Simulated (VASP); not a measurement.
# Cr (Im-3m) in VASP: a series of runs

Runs on Cr. Level: PBE. Tasks: single point, relaxation of cell and atoms.

Everything below comes from runs of VASP 6.6.1. Logs are shortened: lines on timing, memory, paths and dates and some standing lists are left out, and cuts for length are marked.

**1. The cell of the first run**

The structure is cubic, space group Im-3m (No. 229). Conventional cell: a = 2.848 Å, b = 2.848 Å, c = 2.848 Å, α = 90.00°, β = 90.00°, γ = 90.00°. Cr (site symmetry m-3m) has 14 Cr at 2.47 to 2.85 Å within 3.3 Å.

**2. Single point, PBE**

File INCAR:

```
SYSTEM = Cr
  PREC = Accurate
  ENCUT = 500
  EDIFF = 1E-6
  ISMEAR = 0
  SIGMA = 0.1
  LREAL = .False.
  LASPH = .True.
  NELM = 120
  ALGO = Normal
  ISIF = 2
  LWAVE = .False.
  LCHARG = .True.
  GGA = PE
  LELF = .True.
  LVHAR = .True.
  NBANDS = 12
  GGA_COMPAT = .False.
```

File KPOINTS:

```
regular mesh
0
Gamma
  20 20 20
  0 0 0
```

File POSCAR:

```
Cr
1.0
   -1.4238877274      1.4238877274      1.4238877274
    1.4238877274     -1.4238877274      1.4238877274
    1.4238877274      1.4238877274     -1.4238877274
Cr
1
Direct
    0.0000000000      0.0000000000      0.0000000000
```

Potentials or basis: VASP PAW PBE potentials, release 64 (Cr_pv).

Command:

```console
$ cat potpaw_PBE.64/Cr_pv/POTCAR > POTCAR
$ mpirun -np 1 vasp_std > vasp.out
```

OUTCAR:

```text
SYSTEM = Cr
   PREC = Accurate
   ENCUT = 500
   EDIFF = 1E-6
   ISMEAR = 0
   LREAL = .False.
   LASPH = .True.
   NELM = 120
   ISIF = 2
   GGA = PE

 ion  position               nearest neighbor table
   1  0.000  0.000  0.000-

  LATTYP: Found a body centered cubic cell.
 ALAT       =     2.8477754548

  Lattice vectors:

 A1 = (  -1.4238877274,   1.4238877274,   1.4238877274)
 A2 = (   1.4238877274,  -1.4238877274,   1.4238877274)
 A3 = (   1.4238877274,   1.4238877274,  -1.4238877274)

Analysis of symmetry for initial positions (statically):
=====================================================================
 Subroutine PRICEL returns:
 Original cell was already a primitive cell.

 Routine SETGRP: Setting up the symmetry group for a
 body centered cubic supercell.

 Subroutine GETGRP returns: Found 48 space group operations
 (whereof 48 operations were pure point group operations)
 out of a pool of 48 trial point group operations.

The static configuration has the point symmetry O_h .

Analysis of symmetry for dynamics (positions and initial velocities):
=====================================================================
 Subroutine PRICEL returns:
 Original cell was already a primitive cell.

 Routine SETGRP: Setting up the symmetry group for a
 body centered cubic supercell.

 Subroutine GETGRP returns: Found 48 space group operations
 (whereof 48 operations were pure point group operations)
 out of a pool of 48 trial point group operations.

The dynamic configuration has the point symmetry O_h .

 Subroutine INISYM returns: Found 48 space group operations
 (whereof 48 operations are pure point group operations),
 and found     1 'primitive' translations

----------------------------------------------------------------------------------------

                                     Primitive cell

  volume of cell :      11.5475

  direct lattice vectors                    reciprocal lattice vectors
    -1.423887727  1.423887727  1.423887727     0.000000000  0.351151281  0.351151281
     1.423887727 -1.423887727  1.423887727     0.351151281  0.000000000  0.351151281
     1.423887727  1.423887727 -1.423887727     0.351151281  0.351151281  0.000000000

  length of vectors
     2.466245888  2.466245888  2.466245888     0.496602905  0.496602905  0.496602905

  position of ions in fractional coordinates (direct lattice)
     0.000000000  0.000000000  0.000000000

  ion indices of the primitive-cell ions
   primitive index   ion index
                 1           1

----------------------------------------------------------------------------------------

 KPOINTS: regular mesh

Automatic generation of k-mesh.
 Grid dimensions read from file:
 generate k-points for:   20   20   20

 Generating k-lattice:

  Cartesian coordinates                     Fractional coordinates (reciprocal lattice)
     0.000000000  0.017557564  0.017557564     0.050000000  0.000000000  0.000000000
     0.017557564  0.000000000  0.017557564     0.000000000  0.050000000  0.000000000
     0.017557564  0.017557564  0.000000000     0.000000000  0.000000000  0.050000000

  Length of vectors
     0.024830145  0.024830145  0.024830145

  Shift w.r.t. Gamma in fractional coordinates (k-lattice)
     0.000000000  0.000000000  0.000000000

 Subroutine IBZKPT returns following result:
 ===========================================

 Found    256 irreducible k-points:

 Following reciprocal coordinates:
            Coordinates               Weight
  0.000000  0.000000  0.000000      1.000000
  0.050000  0.000000  0.000000     12.000000
  0.100000  0.000000  0.000000     12.000000
  0.150000  0.000000  0.000000     12.000000
  0.200000  0.000000  0.000000     12.000000
  0.250000  0.000000  0.000000     12.000000
[... 16 lines left out ...]
  0.200000  0.100000  0.000000     48.000000
  0.250000  0.100000  0.000000     48.000000
 [... further k-points ...]
   k-points           NKPTS =    256   k-points in BZ     NKDIM =    256   number of bands    NBANDS=     12
   number of dos      NEDOS =    301   number of ions     NIONS =      1
   total plane-waves  NPLWV =   5832
   dimension x,y,z NGX =    18 NGY =   18 NGZ =   18
   dimension x,y,z NGXF=    36 NGYF=   36 NGZF=   36
   ions per type =               1
   NGX,Y,Z   is equivalent  to a cutoff of  12.13, 12.13, 12.13 a.u.
   NGXF,Y,Z  is equivalent  to a cutoff of  24.27, 24.27, 24.27 a.u.
 SYSTEM =  Cr
   PREC   = accura    normal or accurate (medium, high low for compatibility)
   ISTART =      0    job   : 0-new  1-cont  2-samecut
   ICHARG =      2    charge: 1-file 2-atom 10-const
   ISPIN  =      1    spin polarized calculation?
   LNONCOLLINEAR =      F non collinear calculations
   LSORBIT =      F    spin-orbit coupling
   LASPH  =      T    aspherical Exc in radial PAW
   ENCUT  =  500.0 eV  36.75 Ry    6.06 a.u.   4.50  4.50  4.50*2*pi/ulx,y,z
   NELM   =    120;   NELMIN=  2; NELMDL= -5     # of ELM steps
   EDIFF  = 0.1E-05   stopping-criterion for ELM
   LREAL  =      F    real-space projection
   EDIFFG = 0.1E-04   stopping-criterion for IOM
   NSW    =      0    number of steps for IOM
   IBRION =     -1    ionic relax: 0-MD 1-quasi-New 2-CG
   NFREE  =      0    steps in history (QN), initial steepest desc. (CG)
   ISIF   =      2    stress and relaxation
   ISYM   =      2    0-nonsym 1-usesym 2-fastsym
   POTIM  = 0.5000    time-step for ionic-motion
   TEBEG  =    0.0;   TEEND  =   0.0 temperature during run
   PSTRESS=    0.0 pullay stress
   NELECT =      12.0000    total number of electrons
   NUPDOWN=      -1.0000    fix difference up-down
   EMIN   =  10.00;   EMAX   =-10.00  energy-range for DOS
   EFERMI =   0.00;   METHOD = LEGACY
   ISMEAR =     0;   SIGMA  =   0.10  broadening in eV -4-tet -1-fermi 0-gaus
   EFERMI_NEDOS =   21; number of points for ismear=-14 and -15
   IALGO  =     38    algorithm
   IMIX   =      4    mixing-type and parameters
     AMIX     =   0.40;   BMIX     =  1.00
     AMIX_MAG =   1.60;   BMIX_MAG =  1.00
  volume/ion in A,a.u.               =      11.55        77.93
  Fermi-wavevector in a.u.,A,eV,Ry     =   1.658210  3.133562 37.411396  2.749660
  Thomas-Fermi vector in A             =   2.745830
   LORBIT       =      0    0 simple, 1 ext, 2 COOP (PROOUT), +10 PAW based schemes
   GGA     = PE    functional components
   LHFCALC =     F    Hartree Fock is set to
   AEXX    =    0.0000 exact exchange contribution
   IVDW    =     0    specifies the selected vdW correction
   LEPSILON=     F    determine dielectric tensor
   LRPA    =     F    only Hartree local field effects (RPA)
 non-spin polarized calculation
 Gauss-broadening in eV      SIGMA  =   0.10
  energy-cutoff  :      500.00
  volume of cell :       11.55
 maximum number of plane-waves:       321
 NGX is ok and might be reduce to    18

 number of electron      11.9999994 magnetization

 Free energy of the ion-electron system (eV)
  ---------------------------------------------------
  ext. energy  EPLUGINS =         0.00000000
  ---------------------------------------------------
  free energy    TOTEN  =        -9.51855456 eV

  energy without entropy =       -9.51511454  energy(sigma->0) =       -9.51683455

 E-fermi :  10.9953     XC(G=0): -13.6758

 val. band max:       10.9890860506   @ k =   0.4500   0.1000  -0.0000
 cond. band min:      11.0054727543   @ k =  -0.1500   0.2000   0.1000
 fundamental gap:      0.0163867036
 Fermi energy:        10.9953203256

 k-point     1 :       0.0000    0.0000    0.0000
  band No.  band energies     occupation
      1     -31.7483      2.00000
      2     -31.7483      2.00000
      3     -31.7483      2.00000
      4       3.1189      2.00000
      5      10.0657      2.00000
      6      10.0657      2.00000
      7      10.0657      2.00000
      8      12.1204      0.00000
      9      12.1204      0.00000
     10      18.0842      0.00000
     11      33.2814      0.00000
     12      33.2814      0.00000

 k-point     2 :       0.0500    0.0000    0.0000
  band No.  band energies     occupation
      1     -31.7718      2.00000
      2     -31.7555      2.00000
      3     -31.7484      2.00000
      4       3.2292      2.00000
      5      10.0229      2.00000
      6      10.0591      2.00000
      7      10.1403      2.00000
      8      12.0714      0.00000
      9      12.1233      0.00000
     10      18.0842      0.00000
     11      33.0214      0.00000
     12      33.2529      0.00000

 k-point     3 :       0.1000    0.0000    0.0000
  band No.  band energies     occupation
      1     -31.8394      2.00000
      2     -31.7762      2.00000
      3     -31.7487      2.00000
      4       3.5525      2.00000
      5       9.9003      2.00000
      6      10.0293      2.00000
      7      10.3600      2.00000
      8      11.9509      0.00000
      9      12.1332      0.00000
     10      18.0842      0.00000
     11      32.2739      0.00000
     12      33.0967      0.00000
[... 286 lines left out ...]
 k-point    23 :       0.2000    0.1000    0.0000
  band No.  band energies     occupation
      1     -32.2435      2.00000
      2     -31.8964      2.00000
      3     -31.7806      2.00000
      4       5.6944      2.00000
      5       9.2466      2.00000
      6       9.5021      2.00000
      7      11.6517      0.00000
      8      12.0488      0.00000
      9      12.3684      0.00000
     10      18.0836      0.00000
     11      27.8854      0.00000
     12      30.0054      0.00000

 k-point    24 :       0.2500    0.1000    0.0000
  band No.  band energies     occupation
      1     -32.3667      2.00000
      2     -31.9476      2.00000
      3     -31.7829      2.00000
      4       6.3096      2.00000
      5       9.0172      2.00000
      6       9.5378      2.00000
      7      11.7442      0.00000
      8      12.3987      0.00000
      9      12.7345      0.00000
     10      18.0831      0.00000
     11      26.0611      0.00000
     12      29.1720      0.00000

 [... further k-points ...]

------------------------ aborting loop because EDIFF is reached ----------------------------------------

  FORCE on cell =-STRESS in cart. coord.  units (eV):
  Direction    XX          YY          ZZ          XY          YZ          ZX
  --------------------------------------------------------------------------------------
  -------------------------------------------------------------------------------------
  Total       -0.0915331     -0.0915331     -0.0915331      0.0000000      0.0000000      0.0000000
  in kB      -12.6999380    -12.6999380    -12.6999380      0.0000000      0.0000000      0.0000000
  external PRESSURE =     -12.6999380 kB  Pullay stress =       0.0000000 kB

 VOLUME and BASIS-vectors are now :
 -----------------------------------------------------------------------------
  energy-cutoff  :      500.00
  volume of cell :       11.55
      direct lattice vectors                 reciprocal lattice vectors
    -1.423887727  1.423887727  1.423887727     0.000000000  0.351151281  0.351151281
     1.423887727 -1.423887727  1.423887727     0.351151281  0.000000000  0.351151281
     1.423887727  1.423887727 -1.423887727     0.351151281  0.351151281  0.000000000

 POSITION                                       TOTAL-FORCE (eV/Angst)
 -----------------------------------------------------------------------------------
      0.00000      0.00000      0.00000         0.000000     -0.000000      0.000000
 -----------------------------------------------------------------------------------
    total drift:                                0.000000      0.000000      0.000000

  FREE ENERGIE OF THE ION-ELECTRON SYSTEM (eV)
  ---------------------------------------------------
  free  energy   TOTEN  =        -9.5185545639 eV

  energy  without entropy=       -9.5151145386  energy(sigma->0) =       -9.51683455
```

It took 22 s on 1 thread of Intel Xeon (Emerald Rapids), shared host; peak memory 0.14 GiB.

Results:

- Free energy: -9.5186 eV
- Pressure: -1.3 GPa
- Band gap on the k mesh: zero (bands 6 and 7 overlap by 3.36 eV)

Caveat: an empty level that is flat over the whole mesh can mark a ghost state of the potentials, or a narrow d or f band; the run has no spin polarisation.

**3. Relaxation of cell and atoms, PBE**

File INCAR:

```
SYSTEM = Cr
PREC     = Accurate       ! precision mode
ENCUT    = 500            ! plane-wave cutoff, eV
EDIFF    = 1E-7           ! SCF threshold, eV
ISMEAR   = 0              ! smearing method
SIGMA    = 0.1            ! smearing width, eV
LREAL    = .FALSE.        ! projectors in reciprocal space
LASPH    = .TRUE.         ! aspherical terms in the spheres
NELM     = 120            ! most SCF steps
ALGO     = Normal         ! electronic algorithm
ISIF     = 3              ! what is computed and relaxed
LWAVE    = .FALSE.        ! write WAVECAR
LCHARG   = .FALSE.        ! write CHGCAR
GGA      = PE             ! functional
IBRION   = 2              ! ionic algorithm
NSW      = 100            ! ionic steps
EDIFFG   = -0.002         ! ionic threshold
GGA_COMPAT= .FALSE.      
NELMIN   = 4
```

File KPOINTS:

```
regular mesh
0
G
  20 20 20
  0 0 0
```

File POSCAR:

```
Cr
1.0
   -1.4244740865      1.4244740865      1.4244740865
    1.4244740865     -1.4244740865      1.4244740865
    1.4244740865      1.4244740865     -1.4244740865
Cr
1
Direct
    0.0000000000      0.0000000000      0.0000000000
```

Potentials or basis: VASP PAW PBE potentials, release 64 (Cr_pv).

Command:

```console
$ cat potpaw_PBE.64/Cr_pv/POTCAR > POTCAR
$ mpirun -np 1 vasp_std > vasp.out
```

Wall time 48 s (1 thread of Intel Xeon (Emerald Rapids), shared host); peak memory 0.14 GiB.

It converged, with:

* Free energy: -9.5186 eV
* Relaxed volume: 11.52 Å³/atom
* Relaxed cell: a = 2.464 Å, b = 2.464 Å, c = 2.464 Å, α = 109.47°, β = 109.47°, γ = 109.47°
* Space group after relaxing (to 0.1 Å): Im-3m (No. 229)
* Energy gained by relaxing: 0.1 meV/atom
* Ionic steps: 3
* Pressure after relaxing: 0.0 GPa
* Band gap on the k mesh: zero (bands 6 and 7 overlap by 3.37 eV)

The path:
| step | energy change (eV) | largest force (eV/Å) | pressure (GPa) | volume (Å³) |
| --- | --- | --- | --- | --- |
| 1 | 0.0000 | 0.0000 | -0.97 | 11.56 |
| 2 | 0.0003 | 0.0000 | 1.73 | 11.44 |
| 3 | -0.0001 | 0.0000 | 0.01 | 11.52 |

Final structure:
```
Cr
1.0
    -1.42273    1.42273    1.42273
     1.42273   -1.42273    1.42273
     1.42273    1.42273   -1.42273
Cr
1
Direct
  0.00000 0.00000 0.00000
```

Levels at points of the mesh, in eV from the Fermi level:
```csv
k point,band 3,band 4,band 5,band 6,band 7,band 8,band 9,band 10
"(0.00, 0.00, 0.00)",-42.74,-7.89,-0.93,-0.93,-0.93,1.13,1.13,7.09
"(0.50, 0.00, 0.00)",-42.75,-4.46,-2.48,1.10,1.13,1.47,2.83,7.09
"(0.50, 0.50, 0.50)",-43.37,-4.35,-4.35,2.43,2.43,2.43,7.09,10.62
```

Caveat: the run has no spin polarisation. Spin polarisation is off, so any magnetic state and its effect on volume and gap are missing.
